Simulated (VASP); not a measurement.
# NiO (Fm-3m) in VASP: single point with LDA+U

Aim: the single point of NiO with LDA+U.

All numbers are computed with VASP 6.6.1; they aren't measurements. Logs are shortened: lines on timing, memory, paths and dates and some standing lists are left out, and cuts for length are marked.

## 1. The cell of the first run

Symmetry: Fm-3m, No. 225, cubic system. Conventional cell: a = 4.183 Å, b = 4.183 Å, c = 4.183 Å, α = 90.00°, β = 90.00°, γ = 90.00°. Ni (site symmetry m-3m) has 6 O at 2.09 Å within 2.8 Å. O (site symmetry m-3m) has 6 Ni at 2.09 Å within 2.8 Å.

## 2. Single point, LDA+U

File INCAR:

```
ALGO = Normal ; EDIFF = 1E-6
ENCUT = 1340 ; GGA = CA
GGA_COMPAT = F ; ISIF = 2
ISMEAR = 0 ; LASPH = T
LCHARG = F ; LDAU = T
LDAUJ = 0 0 ; LDAUL = 2 -1
LDAUPRINT = 1 ; LDAUTYPE = 2
LDAUU = 4 0 ; LMAXMIX = 4
LREAL = F ; LWAVE = F
NBANDS = 32 ; NELM = 200
PREC = Accurate ; SIGMA = 0.05
```

File KPOINTS:

```
k-points
0
Gamma
  8 8 8
```

File POSCAR:

```
NiO
1.0
    0.0000000000      2.0913095100      2.0913095100
    2.0913095100      0.0000000000      2.0913095100
    4.1826190200      4.1826190200      0.0000000000
Ni O
2 2
Direct
    0.0000000000      0.0000000000      0.0000000000
    0.0000000000      0.0000000000      0.5000000000
    0.5000000000      0.5000000000      0.2500000000
    0.5000000000      0.5000000000      0.7500000000
```

Potentials or basis: VASP PAW LDA potentials, release 64 (Ni_sv_GW, O_h).

Started as:

```bash
$ cat potpaw_LDA.64/Ni_sv_GW/POTCAR potpaw_LDA.64/O_h/POTCAR > POTCAR
$ mpirun -np 1 vasp_std > vasp.out
```

OUTCAR:

```text
EDIFF = 1E-6
   ENCUT = 1340
   GGA = CA
   ISIF = 2
   ISMEAR = 0
   LASPH = T
   LREAL = F
   NELM = 200
   PREC = Accurate

 ion  position               nearest neighbor table
   1  0.000  0.000  0.000-   4 2.09   3 2.09   4 2.09   3 2.09   4 2.09   3 2.09
   2  0.000  0.000  0.500-   3 2.09   3 2.09   4 2.09   3 2.09   4 2.09   4 2.09
   3  0.500  0.500  0.250-   1 2.09   1 2.09   2 2.09   1 2.09   2 2.09   2 2.09
   4  0.500  0.500  0.750-   2 2.09   1 2.09   2 2.09   1 2.09   2 2.09   1 2.09

  LATTYP: Found a trigonal (rhomboedric) cell.
 ALAT       =     5.1226411937
 COS(alpha) =     0.8333333333

  Lattice vectors:

 A1 = (   4.1826190200,   2.0913095100,  -2.0913095100)
 A2 = (   2.0913095100,   2.0913095100,  -4.1826190200)
 A3 = (   2.0913095100,   4.1826190200,  -2.0913095100)

Analysis of symmetry for initial positions (statically):
=====================================================================
 Subroutine PRICEL returns following result:

  LATTYP: Found a face centered cubic cell.
 ALAT       =     4.1826190200

  Lattice vectors:

 A1 = (   0.0000000000,   2.0913095100,   2.0913095100)
 A2 = (   2.0913095100,   0.0000000000,   2.0913095100)
 A3 = (   2.0913095100,   2.0913095100,   0.0000000000)

   2 primitive cells build up your supercell.

 Routine SETGRP: Setting up the symmetry group for a
 trigonal (rhombohedral) supercell.

 Subroutine GETGRP returns: Found 12 space group operations
 (whereof 12 operations were pure point group operations)
 out of a pool of 12 trial point group operations.

The static configuration has the point symmetry D_3d.

Analysis of symmetry for dynamics (positions and initial velocities):
=====================================================================
 Subroutine PRICEL returns following result:

  LATTYP: Found a face centered cubic cell.
 ALAT       =     4.1826190200

  Lattice vectors:

 A1 = (   0.0000000000,   2.0913095100,   2.0913095100)
 A2 = (   2.0913095100,   0.0000000000,   2.0913095100)
 A3 = (   2.0913095100,   2.0913095100,   0.0000000000)

   2 primitive cells build up your supercell.

 Routine SETGRP: Setting up the symmetry group for a
 trigonal (rhombohedral) supercell.

 Subroutine GETGRP returns: Found 12 space group operations
 (whereof 12 operations were pure point group operations)
 out of a pool of 12 trial point group operations.

The dynamic configuration has the point symmetry D_3d.

 Subroutine INISYM returns: Found 12 space group operations
 (whereof 12 operations are pure point group operations),
 and found     2 'primitive' translations

----------------------------------------------------------------------------------------

                                     Primitive cell

  volume of cell :      18.2930

[... 109 lines left out ...]
  volume/ion in A,a.u.               =       9.15        61.72
  Fermi-wavevector in a.u.,A,eV,Ry     =   1.792188  3.386745 43.701074  3.211938
  Thomas-Fermi vector in A             =   2.854603
   LORBIT       =      0    0 simple, 1 ext, 2 COOP (PROOUT), +10 PAW based schemes
 LDA+U is selected, type is set to LDAUTYPE =  2
   angular momentum for each species LDAUL =     2   -1
   U (eV)           for each species LDAUU =   4.0  0.0
   J (eV)           for each species LDAUJ =   0.0  0.0
   GGA     = CA    functional components
   LHFCALC =     F    Hartree Fock is set to
   AEXX    =    0.0000 exact exchange contribution
   IVDW    =     0    specifies the selected vdW correction
   LEPSILON=     F    determine dielectric tensor
   LRPA    =     F    only Hartree local field effects (RPA)
 non-spin polarized calculation
 Gauss-broadening in eV      SIGMA  =   0.05
  energy-cutoff  :     1340.00
  volume of cell :       36.59
 maximum number of plane-waves:      4121
   NGX = 17   NGY = 17   NGZ = 35

atom =   1  type =  1  l = 2

 onsite density matrix

spin component  1

  0.9173  0.0000 -0.0001  0.0000 -0.0000
  0.0000  0.9173 -0.0000 -0.0000  0.0000
 -0.0001 -0.0000  0.6066 -0.0000 -0.0000
  0.0000 -0.0000 -0.0000  0.9173 -0.0000
 -0.0000  0.0000 -0.0000 -0.0000  0.6066

spin component  2

  0.9173  0.0000 -0.0001  0.0000 -0.0000
  0.0000  0.9173 -0.0000 -0.0000  0.0000
 -0.0001 -0.0000  0.6066 -0.0000 -0.0000
  0.0000 -0.0000 -0.0000  0.9173 -0.0000
 -0.0000  0.0000 -0.0000 -0.0000  0.6066

 occupancies and eigenvectors

  o =  0.6066  v =  0.0002  0.0001  1.0000  0.0001  0.0015  0.0000  0.0000  0.0000  0.0000  0.0000      0.0000  0.0000  0.0000  0.0000  0.0000  0.0000  0.0000  0.0000  0.0000  0.0000
  o =  0.6066  v =  0.0000  0.0000  0.0000  0.0000  0.0000  0.0002  0.0001  1.0000  0.0001  0.0015      0.0000  0.0000  0.0000  0.0000  0.0000  0.0000  0.0000  0.0000  0.0000  0.0000
  o =  0.6066  v = -0.0000 -0.0002 -0.0015  0.0002  1.0000  0.0000  0.0000  0.0000  0.0000  0.0000      0.0000  0.0000  0.0000  0.0000  0.0000  0.0000  0.0000  0.0000  0.0000  0.0000
  o =  0.6066  v =  0.0000  0.0000  0.0000  0.0000  0.0000 -0.0000 -0.0002 -0.0015  0.0002  1.0000      0.0000  0.0000  0.0000  0.0000  0.0000  0.0000  0.0000  0.0000  0.0000  0.0000
  o =  0.9173  v =  0.0000  0.0000  0.0000  0.0000  0.0000  0.5774 -0.5774  0.0000 -0.5774 -0.0000      0.0000  0.0000  0.0000  0.0000  0.0000  0.0000  0.0000  0.0000  0.0000  0.0000
  o =  0.9173  v =  0.5774 -0.5774  0.0000 -0.5774 -0.0000  0.0000  0.0000  0.0000  0.0000  0.0000      0.0000  0.0000  0.0000  0.0000  0.0000  0.0000  0.0000  0.0000  0.0000  0.0000
  o =  0.9173  v =  0.0000  0.0000  0.0000  0.0000  0.0000  0.2669  0.8017 -0.0001 -0.5348  0.0002      0.0000  0.0000  0.0000  0.0000  0.0000  0.0000  0.0000  0.0000  0.0000  0.0000
  o =  0.9173  v =  0.2669  0.8017 -0.0001 -0.5348  0.0002  0.0000  0.0000  0.0000  0.0000  0.0000      0.0000  0.0000  0.0000  0.0000  0.0000  0.0000  0.0000  0.0000  0.0000  0.0000
  o =  0.9173  v = -0.7716 -0.1547  0.0002 -0.6170  0.0001  0.0000  0.0000  0.0000  0.0000  0.0000      0.0000  0.0000  0.0000  0.0000  0.0000  0.0000  0.0000  0.0000  0.0000  0.0000
  o =  0.9173  v =  0.0000  0.0000  0.0000  0.0000  0.0000 -0.7716 -0.1547  0.0002 -0.6170  0.0001      0.0000  0.0000  0.0000  0.0000  0.0000  0.0000  0.0000  0.0000  0.0000  0.0000

atom =   2  type =  1  l = 2

 onsite density matrix

spin component  1

  0.9173  0.0000 -0.0001  0.0000 -0.0000
  0.0000  0.9173 -0.0000 -0.0000  0.0000
 -0.0001 -0.0000  0.6066 -0.0000  0.0000
  0.0000 -0.0000 -0.0000  0.9173 -0.0000
 -0.0000  0.0000  0.0000 -0.0000  0.6066

spin component  2

  0.9173  0.0000 -0.0001  0.0000 -0.0000
  0.0000  0.9173 -0.0000 -0.0000  0.0000
 -0.0001 -0.0000  0.6066 -0.0000  0.0000
  0.0000 -0.0000 -0.0000  0.9173 -0.0000
 -0.0000  0.0000  0.0000 -0.0000  0.6066

 occupancies and eigenvectors

  o =  0.6066  v =  0.0000 -0.0002  0.0568  0.0002  0.9984  0.0000  0.0000  0.0000  0.0000  0.0000      0.0000  0.0000  0.0000  0.0000  0.0000  0.0000  0.0000  0.0000  0.0000  0.0000
  o =  0.6066  v =  0.0000  0.0000  0.0000  0.0000  0.0000  0.0000 -0.0002  0.0568  0.0002  0.9984      0.0000  0.0000  0.0000  0.0000  0.0000  0.0000  0.0000  0.0000  0.0000  0.0000
  o =  0.6066  v =  0.0002  0.0001  0.9984  0.0001 -0.0568  0.0000  0.0000  0.0000  0.0000  0.0000      0.0000  0.0000  0.0000  0.0000  0.0000  0.0000  0.0000  0.0000  0.0000  0.0000
  o =  0.6066  v =  0.0000  0.0000  0.0000  0.0000  0.0000  0.0002  0.0001  0.9984  0.0001 -0.0568      0.0000  0.0000  0.0000  0.0000  0.0000  0.0000  0.0000  0.0000  0.0000  0.0000
  o =  0.9173  v =  0.0000  0.0000  0.0000  0.0000  0.0000  0.5774 -0.5774 -0.0000 -0.5774  0.0000      0.0000  0.0000  0.0000  0.0000  0.0000  0.0000  0.0000  0.0000  0.0000  0.0000
  o =  0.9173  v =  0.5774 -0.5774 -0.0000 -0.5774  0.0000  0.0000  0.0000  0.0000  0.0000  0.0000      0.0000  0.0000  0.0000  0.0000  0.0000  0.0000  0.0000  0.0000  0.0000  0.0000
  o =  0.9173  v = -0.7562 -0.1115  0.0002 -0.6447  0.0001  0.0000  0.0000  0.0000  0.0000  0.0000      0.0000  0.0000  0.0000  0.0000  0.0000  0.0000  0.0000  0.0000  0.0000  0.0000
  o =  0.9173  v =  0.0000  0.0000  0.0000  0.0000  0.0000 -0.7562 -0.1115  0.0002 -0.6447  0.0001      0.0000  0.0000  0.0000  0.0000  0.0000  0.0000  0.0000  0.0000  0.0000  0.0000
  o =  0.9173  v =  0.0000  0.0000  0.0000  0.0000  0.0000  0.3078  0.8088 -0.0001 -0.5010  0.0002      0.0000  0.0000  0.0000  0.0000  0.0000  0.0000  0.0000  0.0000  0.0000  0.0000
  o =  0.9173  v =  0.3078  0.8088 -0.0001 -0.5010  0.0002  0.0000  0.0000  0.0000  0.0000  0.0000      0.0000  0.0000  0.0000  0.0000  0.0000  0.0000  0.0000  0.0000  0.0000  0.0000

 number of electron      47.9999994 magnetization

 Free energy of the ion-electron system (eV)
  ---------------------------------------------------
  ext. energy  EPLUGINS =         0.00000000
  ---------------------------------------------------
  free energy    TOTEN  =       -22.50456157 eV

  energy without entropy =      -22.49759513  energy(sigma->0) =      -22.50107835

 E-fermi :   6.8730     XC(G=0): -13.5443

 val. band max:        6.8727418291   @ k =  -0.1250   0.3750   0.1250
 cond. band min:       6.8752554431   @ k =  -0.1250  -0.1250   0.1250
 fundamental gap:      0.0025136140
 Fermi energy:         6.8729928167

 k-point     1 :       0.0000    0.0000    0.0000
  band No.  band energies     occupation
      1     -94.5482      2.00000
      2     -94.5451      2.00000
      3     -55.6057      2.00000
      4     -55.5766      2.00000
      5     -55.5766      2.00000
      6     -55.5719      2.00000
[... 829 lines left out ...]
     31      18.8149      0.00000
     32      20.5755      0.00000

 [... further k-points ...]

------------------------ aborting loop because EDIFF is reached ----------------------------------------

  FORCE on cell =-STRESS in cart. coord.  units (eV):
  Direction    XX          YY          ZZ          XY          YZ          ZX
  --------------------------------------------------------------------------------------
  -------------------------------------------------------------------------------------
  Total       -4.8816847     -4.8816847     -4.8816847     -0.0044270      0.0044270      0.0044270
  in kB     -213.7791651   -213.7791651   -213.7791651     -0.1938685      0.1938685      0.1938685
  external PRESSURE =    -213.7791651 kB  Pullay stress =       0.0000000 kB

 VOLUME and BASIS-vectors are now :
 -----------------------------------------------------------------------------
  energy-cutoff  :     1340.00
  volume of cell :       36.59
      direct lattice vectors                 reciprocal lattice vectors
     0.000000000  2.091309510  2.091309510    -0.239084649  0.239084649  0.239084649
     2.091309510  0.000000000  2.091309510     0.239084649 -0.239084649  0.239084649
     4.182619020  4.182619020  0.000000000     0.119542324  0.119542324 -0.119542324

 POSITION                                       TOTAL-FORCE (eV/Angst)
 -----------------------------------------------------------------------------------
      0.00000      0.00000      0.00000         0.000000      0.000000     -0.000000
      2.09131      2.09131      0.00000        -0.000000     -0.000000     -0.000000
      2.09131      2.09131      2.09131        -0.000000      0.000000      0.000000
      4.18262      4.18262      2.09131         0.000000      0.000000     -0.000000
 -----------------------------------------------------------------------------------
    total drift:                                0.000000      0.000000      0.000000

  FREE ENERGIE OF THE ION-ELECTRON SYSTEM (eV)
  ---------------------------------------------------
  free  energy   TOTEN  =       -22.5045615717 eV

  energy  without entropy=      -22.4975951253  energy(sigma->0) =      -22.50107835
```

Run time: 4.5 min. Hardware: 1 thread of Intel Xeon 6975P-C (Granite Rapids), shared host; peak memory 0.44 GiB.

Results:

```
Free energy            : -22.5046 eV
Pressure               : -21.4 GPa
Band gap on the k mesh : zero (bands 24 and 25 overlap by 0.47 eV)
```

Eigenvalues of the final occupation matrices:
```csv
site,spin,trace,eigenvalues
site 1 d,1,3.97,0.61 0.61 0.92 0.92 0.92
site 1 d,2,3.97,0.61 0.61 0.92 0.92 0.92
site 2 d,1,3.97,0.61 0.61 0.92 0.92 0.92
site 2 d,2,3.97,0.61 0.61 0.92 0.92 0.92
```

Caveat: the cell stands under tension; the run has no spin polarisation; U without spin polarisation on a metal has little footing. Spin polarisation is off, so any magnetic state and its effect on volume and gap are missing.
